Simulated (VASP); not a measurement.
Input of a VASP 6.6.1 run:

The input INCAR:

```
SYSTEM = BAs
PREC = Accurate
ENCUT = 500
EDIFF = 1E-6
ISMEAR = 0
SIGMA = 0.01
LREAL = .False.
LASPH = .True.
NELM = 120
ALGO = Normal
ISIF = 2
LWAVE = .False.
LCHARG = .True.
GGA = PS
LELF = .True.
LVHAR = .True.
NBANDS = 11
GGA_COMPAT = .False.
```

KPOINTS

```
Automatic mesh
0
Gamma
  4 4 4
  0 0 0
```

POSCAR

```
BAs
1.0
    0.0157391934      2.3757699099      2.3600307165
    2.3757699099      0.0157391934      2.3600307165
    2.3915091033      2.3915091033      0.0000000000
B As
1 1
Direct
    0.0006691467      0.0006691467     -0.0006691467
    0.2493308533      0.2493308533      0.2506691467
```

Potentials or basis: VASP PAW PBE potentials, release 64 (B, As).

The run is started by

```sh
$ cat potpaw_PBE.64/B/POTCAR potpaw_PBE.64/As/POTCAR > POTCAR
$ mpirun -np 1 vasp_std > vasp.out
```

Q: Estimate the largest force.

A: 0.003 eV/Å.

Q: What does it give for the pressure?

A: 4.1 GPa.

Q: Estimate the band gap on the k mesh.

A: 1.04 eV, indirect (least direct gap 3.12 eV).

Forces in eV/Å, atoms in the order of the input:
```
B    0.000  0.000 -0.003
As   0.000  0.000  0.003
```

Caveat: the k points lie up to 0.58 Å⁻¹ apart; the PAW data sets were made with another functional, which shifts forces and pressure a little. A k mesh can miss the band edges.

Time and hardware: the PBEsol single point behind this (2 atoms in its input) needed 9.6 s of wall time on one MPI rank of Intel Xeon 8259CL. The host was shared with other jobs, which can slow a run.
